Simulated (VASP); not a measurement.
# BiW (Fm-3m) in VASP: single point with PBE

Aim: the single point of BiW with PBE.

Everything below comes from runs of VASP 6.6.1. Logs are shortened: lines on timing, memory, paths and dates and some standing lists are left out, and cuts for length are marked.

### Step 1. The cell of the first run

It takes space group Fm-3m (No. 225, cubic). The conventional cell has a = 6.109 Å, b = 6.109 Å, c = 6.109 Å, α = 90.00°, β = 90.00°, γ = 90.00°. Within 4.0 Å of Bi (site symmetry m-3m) lie 6 W at 3.05 Å. W (site symmetry m-3m) has 6 Bi at 3.05 Å within 4.0 Å.

The cell was generated, and may not be a known phase.

### Step 2. Single point, PBE

INCAR reads:

```
SYSTEM = BiW
  PREC = Accurate
  ENCUT = 500
  EDIFF = 1E-6
  ISMEAR = 0
  SIGMA = 0.1
  LREAL = .False.
  LASPH = .True.
  NELM = 120
  ALGO = Normal
  ISIF = 2
  LWAVE = .False.
  LCHARG = .True.
  GGA = PE
  LELF = .True.
  LVHAR = .True.
  NBANDS = 22
  GGA_COMPAT = .False.
```

KPOINTS reads:

```
regular mesh
0
Gamma
  6 6 6
  0 0 0
```

POSCAR reads:

```
BiW
1.0
    0.0000000000      3.0546581900      3.0546581900
    3.0546581900      0.0000000000      3.0546581900
    3.0546581900      3.0546581900      0.0000000000
Bi W
1 1
Direct
    0.0000000000      0.0000000000      0.0000000000
    0.5000000000      0.5000000000      0.5000000000
```

Potentials or basis: VASP PAW PBE potentials, release 64 (Bi_d, W_sv).

Command:

```console
> cat potpaw_PBE.64/Bi_d/POTCAR potpaw_PBE.64/W_sv/POTCAR > POTCAR
> mpirun -np 1 vasp_std > vasp.out
```

OUTCAR:

```text
SYSTEM = BiW
   PREC = Accurate
   ENCUT = 500
   EDIFF = 1E-6
   ISMEAR = 0
   LREAL = .False.
   LASPH = .True.
   NELM = 120
   ISIF = 2
   GGA = PE

 ion  position               nearest neighbor table
   1  0.000  0.000  0.000-   2 3.05   2 3.05   2 3.05   2 3.05   2 3.05   2 3.05
   2  0.500  0.500  0.500-   1 3.05   1 3.05   1 3.05   1 3.05   1 3.05   1 3.05

  LATTYP: Found a face centered cubic cell.
 ALAT       =     6.1093163800

  Lattice vectors:

 A1 = (   0.0000000000,   3.0546581900,   3.0546581900)
 A2 = (   3.0546581900,   0.0000000000,   3.0546581900)
 A3 = (   3.0546581900,   3.0546581900,   0.0000000000)

Analysis of symmetry for initial positions (statically):
=====================================================================
 Subroutine PRICEL returns:
 Original cell was already a primitive cell.

 Routine SETGRP: Setting up the symmetry group for a
 face centered cubic supercell.

 Subroutine GETGRP returns: Found 48 space group operations
 (whereof 48 operations were pure point group operations)
 out of a pool of 48 trial point group operations.

The static configuration has the point symmetry O_h .

Analysis of symmetry for dynamics (positions and initial velocities):
=====================================================================
 Subroutine PRICEL returns:
 Original cell was already a primitive cell.

 Routine SETGRP: Setting up the symmetry group for a
 face centered cubic supercell.

 Subroutine GETGRP returns: Found 48 space group operations
 (whereof 48 operations were pure point group operations)
 out of a pool of 48 trial point group operations.

The dynamic configuration has the point symmetry O_h .

 Subroutine INISYM returns: Found 48 space group operations
 (whereof 48 operations are pure point group operations),
 and found     1 'primitive' translations

----------------------------------------------------------------------------------------

                                     Primitive cell

  volume of cell :      57.0056

  direct lattice vectors                    reciprocal lattice vectors
     0.000000000  3.054658190  3.054658190    -0.163684435  0.163684435  0.163684435
     3.054658190  0.000000000  3.054658190     0.163684435 -0.163684435  0.163684435
     3.054658190  3.054658190  0.000000000     0.163684435  0.163684435 -0.163684435

  length of vectors
     4.319939041  4.319939041  4.319939041     0.283509758  0.283509758  0.283509758

  position of ions in fractional coordinates (direct lattice)
     0.000000000  0.000000000  0.000000000
     0.500000000  0.500000000  0.500000000

  ion indices of the primitive-cell ions
   primitive index   ion index
                 1           1
                 2           2

----------------------------------------------------------------------------------------

 KPOINTS: regular mesh

Automatic generation of k-mesh.
 Grid dimensions read from file:
 generate k-points for:    6    6    6

 Generating k-lattice:

  Cartesian coordinates                     Fractional coordinates (reciprocal lattice)
    -0.027280739  0.027280739  0.027280739     0.166666667  0.000000000  0.000000000
     0.027280739 -0.027280739  0.027280739     0.000000000  0.166666667  0.000000000
     0.027280739  0.027280739 -0.027280739     0.000000000  0.000000000  0.166666667

  Length of vectors
     0.047251626  0.047251626  0.047251626

  Shift w.r.t. Gamma in fractional coordinates (k-lattice)
     0.000000000  0.000000000  0.000000000

 Subroutine IBZKPT returns following result:
 ===========================================

 Found     16 irreducible k-points:

 Following reciprocal coordinates:
            Coordinates               Weight
  0.000000  0.000000  0.000000      1.000000
  0.166667  0.000000  0.000000      8.000000
  0.333333  0.000000  0.000000      8.000000
  0.500000  0.000000  0.000000      4.000000
  0.166667  0.166667  0.000000      6.000000
  0.333333  0.166667  0.000000     24.000000
[... 8 lines left out ...]
 -0.333333  0.333333  0.166667     24.000000
 -0.333333  0.500000  0.166667     12.000000
   k-points           NKPTS =     16   k-points in BZ     NKDIM =     16   number of bands    NBANDS=     22
   number of dos      NEDOS =    301   number of ions     NIONS =      2
   total plane-waves  NPLWV =  32768
   dimension x,y,z NGX =    32 NGY =   32 NGZ =   32
   dimension x,y,z NGXF=    64 NGYF=   64 NGZF=   64
   ions per type =               1   1
   NGX,Y,Z   is equivalent  to a cutoff of  12.31, 12.31, 12.31 a.u.
   NGXF,Y,Z  is equivalent  to a cutoff of  24.63, 24.63, 24.63 a.u.
 SYSTEM =  BiW
   PREC   = accura    normal or accurate (medium, high low for compatibility)
   ISTART =      0    job   : 0-new  1-cont  2-samecut
   ICHARG =      2    charge: 1-file 2-atom 10-const
   ISPIN  =      1    spin polarized calculation?
   LNONCOLLINEAR =      F non collinear calculations
   LSORBIT =      F    spin-orbit coupling
   LASPH  =      T    aspherical Exc in radial PAW
   ENCUT  =  500.0 eV  36.75 Ry    6.06 a.u.   7.88  7.88  7.88*2*pi/ulx,y,z
   NELM   =    120;   NELMIN=  2; NELMDL= -5     # of ELM steps
   EDIFF  = 0.1E-05   stopping-criterion for ELM
   LREAL  =      F    real-space projection
   EDIFFG = 0.1E-04   stopping-criterion for IOM
   NSW    =      0    number of steps for IOM
   IBRION =     -1    ionic relax: 0-MD 1-quasi-New 2-CG
   NFREE  =      0    steps in history (QN), initial steepest desc. (CG)
   ISIF   =      2    stress and relaxation
   ISYM   =      2    0-nonsym 1-usesym 2-fastsym
   POTIM  = 0.5000    time-step for ionic-motion
   TEBEG  =    0.0;   TEEND  =   0.0 temperature during run
   PSTRESS=    0.0 pullay stress
   NELECT =      29.0000    total number of electrons
   NUPDOWN=      -1.0000    fix difference up-down
   EMIN   =  10.00;   EMAX   =-10.00  energy-range for DOS
   EFERMI =   0.00;   METHOD = LEGACY
   ISMEAR =     0;   SIGMA  =   0.10  broadening in eV -4-tet -1-fermi 0-gaus
   EFERMI_NEDOS =   21; number of points for ismear=-14 and -15
   IALGO  =     38    algorithm
   IMIX   =      4    mixing-type and parameters
     AMIX     =   0.40;   BMIX     =  1.00
     AMIX_MAG =   1.60;   BMIX_MAG =  1.00
  volume/ion in A,a.u.               =      28.50       192.35
  Fermi-wavevector in a.u.,A,eV,Ry     =   1.306877  2.469640 23.237782  1.707929
  Thomas-Fermi vector in A             =   2.437650
   LORBIT       =      0    0 simple, 1 ext, 2 COOP (PROOUT), +10 PAW based schemes
   GGA     = PE    functional components
   LHFCALC =     F    Hartree Fock is set to
   AEXX    =    0.0000 exact exchange contribution
   IVDW    =     0    specifies the selected vdW correction
   LEPSILON=     F    determine dielectric tensor
   LRPA    =     F    only Hartree local field effects (RPA)
 non-spin polarized calculation
 Gauss-broadening in eV      SIGMA  =   0.10
  energy-cutoff  :      500.00
  volume of cell :       57.01
 maximum number of plane-waves:      1464
   NGX = 15   NGY = 15   NGZ = 15

 number of electron      28.9999992 magnetization

 Free energy of the ion-electron system (eV)
  ---------------------------------------------------
  ext. energy  EPLUGINS =         0.00000000
  ---------------------------------------------------
  free energy    TOTEN  =       -12.63080382 eV

  energy without entropy =      -12.60415320  energy(sigma->0) =      -12.61747851

 E-fermi :   6.7549     XC(G=0): -10.5148

 val. band max:        6.7060483686   @ k =   0.5000   0.5000   0.0000
 cond. band min:       6.7979792582   @ k =  -0.3333   0.1667   0.0000
 fundamental gap:      0.0919308896
 Fermi energy:         6.7549216615

 k-point     1 :       0.0000    0.0000    0.0000
  band No.  band energies     occupation
      1     -67.7146      2.00000
      2     -31.8673      2.00000
      3     -31.8673      2.00000
      4     -31.8673      2.00000
      5     -15.8710      2.00000
      6     -15.8710      2.00000
[... 14 lines left out ...]
     21      15.9578      0.00000
     22      15.9578      0.00000

 k-point     2 :       0.1667    0.0000    0.0000
  band No.  band energies     occupation
      1     -67.7145      2.00000
      2     -31.8699      2.00000
      3     -31.8679      2.00000
      4     -31.8679      2.00000
      5     -15.8669      2.00000
      6     -15.8669      2.00000
[... 14 lines left out ...]
     21      14.7219      0.00000
     22      14.9191      0.00000

 k-point     3 :       0.3333    0.0000    0.0000
  band No.  band energies     occupation
      1     -67.7145      2.00000
      2     -31.8751      2.00000
      3     -31.8692      2.00000
      4     -31.8692      2.00000
      5     -15.8592      2.00000
      6     -15.8592      2.00000
[... 14 lines left out ...]
     21      13.2939      0.00000
     22      14.2552      0.00000

 k-point     4 :       0.5000    0.0000    0.0000
  band No.  band energies     occupation
      1     -67.7145      2.00000
      2     -31.8777      2.00000
      3     -31.8698      2.00000
      4     -31.8698      2.00000
      5     -15.8557      2.00000
      6     -15.8557      2.00000
[... 14 lines left out ...]
     21      12.1360      0.00000
     22      14.7873      0.00000

 k-point     5 :       0.1667    0.1667    0.0000
  band No.  band energies     occupation
      1     -67.7145      2.00000
      2     -31.8702      2.00000
      3     -31.8682      2.00000
      4     -31.8682      2.00000
      5     -15.8684      2.00000
      6     -15.8650      2.00000
[... 217 lines left out ...]
 k-point    14 :       0.5000    0.3333    0.1667
  band No.  band energies     occupation
      1     -67.7144      2.00000
      2     -31.8751      2.00000
      3     -31.8713      2.00000
      4     -31.8703      2.00000
      5     -15.8663      2.00000
      6     -15.8572      2.00000
[... 14 lines left out ...]
     21      14.3187      0.00000
     22      16.7831      0.00000

 k-point    15 :      -0.3333    0.3333    0.1667
  band No.  band energies     occupation
      1     -67.7144      2.00000
      2     -31.8752      2.00000
      3     -31.8727      2.00000
      4     -31.8710      2.00000
      5     -15.8682      2.00000
      6     -15.8547      2.00000
[... 14 lines left out ...]
     21      15.3416      0.00000
     22      15.4744      0.00000

 k-point    16 :      -0.3333    0.5000    0.1667
  band No.  band energies     occupation
      1     -67.7144      2.00000
      2     -31.8749      2.00000
      3     -31.8723      2.00000
      4     -31.8718      2.00000
      5     -15.8732      2.00000
      6     -15.8564      2.00000
[... 14 lines left out ...]
     21      15.0393      0.00000
     22      15.9582      0.00000

------------------------ aborting loop because EDIFF is reached ----------------------------------------

  FORCE on cell =-STRESS in cart. coord.  units (eV):
  Direction    XX          YY          ZZ          XY          YZ          ZX
  --------------------------------------------------------------------------------------
  -------------------------------------------------------------------------------------
  Total       -4.5964256     -4.5964256     -4.5964256     -0.0000000      0.0000000     -0.0000000
  in kB     -129.1852592   -129.1852592   -129.1852592     -0.0000000      0.0000000     -0.0000000
  external PRESSURE =    -129.1852592 kB  Pullay stress =       0.0000000 kB

 VOLUME and BASIS-vectors are now :
 -----------------------------------------------------------------------------
  energy-cutoff  :      500.00
  volume of cell :       57.01
      direct lattice vectors                 reciprocal lattice vectors
     0.000000000  3.054658190  3.054658190    -0.163684435  0.163684435  0.163684435
     3.054658190  0.000000000  3.054658190     0.163684435 -0.163684435  0.163684435
     3.054658190  3.054658190  0.000000000     0.163684435  0.163684435 -0.163684435

 POSITION                                       TOTAL-FORCE (eV/Angst)
 -----------------------------------------------------------------------------------
      0.00000      0.00000      0.00000         0.000000     -0.000000      0.000000
      3.05466      3.05466      3.05466        -0.000000      0.000000     -0.000000
 -----------------------------------------------------------------------------------
    total drift:                                0.000000     -0.000000     -0.000000

  FREE ENERGIE OF THE ION-ELECTRON SYSTEM (eV)
  ---------------------------------------------------
  free  energy   TOTEN  =       -12.6308038236 eV

  energy  without entropy=      -12.6041531971  energy(sigma->0) =      -12.61747851
```

Wall time 16 s (1 thread of Intel Xeon 8481C, shared host); peak memory 0.18 GiB.

Results:

```yaml
Free_energy: -12.6308 eV
Pressure: -12.9 GPa
Band_gap_on_the_k_mesh: zero (an odd number of electrons rules out a gap without spin polarisation)
```

Caveat: the cell stands under tension; spin-orbit coupling is left out, which moves the levels of the heavy elements.

The gap in the log of VASP goes by the Fermi energy; the results here count the filled bands.